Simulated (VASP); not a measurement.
A run of VASP 6.6.1 is set up as follows.

INCAR

```
SYSTEM = Cu
PREC = Accurate
ENCUT = 600
EDIFF = 1E-7
ISMEAR = -1
SIGMA = 0.15
LREAL = .False.
LASPH = .True.
NELM = 120
ALGO = Normal
ISIF = 3
LWAVE = .False.
LCHARG = .False.
GGA = PE
IBRION = 2
NSW = 80
EDIFFG = -0.001
GGA_COMPAT = .False.
NELMIN = 4
```

The input KPOINTS:

```
Automatic mesh
0
Gamma
  20 20 20
  0 0 0
```

Contents of POSCAR:

```
Cu
1.0
    0.0000000000      1.8145355379      1.8145355379
    1.8145355379      0.0000000000      1.8145355379
    1.8145355379      1.8145355379      0.0000000000
Cu
1
Direct
    0.0000000000      0.0000000000      0.0000000000
```

Potentials or basis: VASP PAW PBE potentials, release 64 (Cu).

Command:

```sh
$ cat potpaw_PBE.64/Cu/POTCAR > POTCAR
$ mpirun -np 1 vasp_std > vasp.out
```

(1) What does it give for the relaxed cell?

(2) Predict the band gap on the k mesh.

(3) Predict the relaxed volume.

Answers

(1) a = 2.571 Å, b = 2.571 Å, c = 2.571 Å, α = 60.00°, β = 60.00°, γ = 60.00°.

(2) zero (an odd number of electrons rules out a gap without spin polarisation).

(3) 12.01 Å³/atom.

Timing: the PBE cell relaxation behind this took 74 s on one MPI rank of Intel Xeon 8481C. The host was shared with other jobs.
